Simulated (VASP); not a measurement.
A run of VASP 6.6.1 is set up as follows.

INCAR

```
  PREC = Accurate
  ENCUT = 520
  EDIFF = 1E-7
  ISMEAR = 0
  SIGMA = 0.02
  LREAL = F
  LASPH = T
  NELM = 60
  ALGO = Normal
  ISIF = 2
  LWAVE = F
  LCHARG = F
  GGA = CA
  NBANDS = 35
```

KPOINTS

```
Automatic mesh
0
Gamma
  12 12 4
```

The input POSCAR:

```
WS2
1.0
    3.1265905160      0.0000000000      0.0000000000
   -1.5632952580      2.7077068141      0.0000000000
    0.0000000000      0.0000000000     12.1520250223
W S
2 4
Direct
    0.3333333333      0.6666666667      0.2500000000
    0.6666666667      0.3333333333      0.7500000000
    0.3333333333      0.6666666667      0.6214323947
    0.6666666667      0.3333333333      0.1214323947
    0.3333333333      0.6666666667      0.8785676053
    0.6666666667      0.3333333333      0.3785676053
```

Potentials or basis: VASP PAW LDA potentials, release 64 (W_sv, S).

Launch:

```bash
$ cat potpaw_LDA.64/W_sv/POTCAR potpaw_LDA.64/S/POTCAR > POTCAR
$ mpirun -np 1 vasp_std > vasp.out
```

Task: Predict the pressure.

Result: 0.4 GPa.

Task: What does it give for the band gap on the k mesh?

Result: 0.85 eV (least direct gap 1.89 eV).

Forces in eV/Å, atoms in the order of the input:
```
W    0.000  0.000  0.000
W    0.000  0.000  0.000
S    0.000  0.000 -0.042
S    0.000  0.000 -0.042
S    0.000  0.000  0.042
S    0.000  0.000  0.042
```

Caveat: spin-orbit coupling is left out, which moves the levels of the heavy elements. A k mesh can miss the band edges.

Time and hardware: the LDA single point behind this (6 atoms in its input) took 3.1 min of wall time on one MPI rank of Intel Xeon Platinum 8259CL (Skylake/Cascade Lake). The host was shared with other jobs.
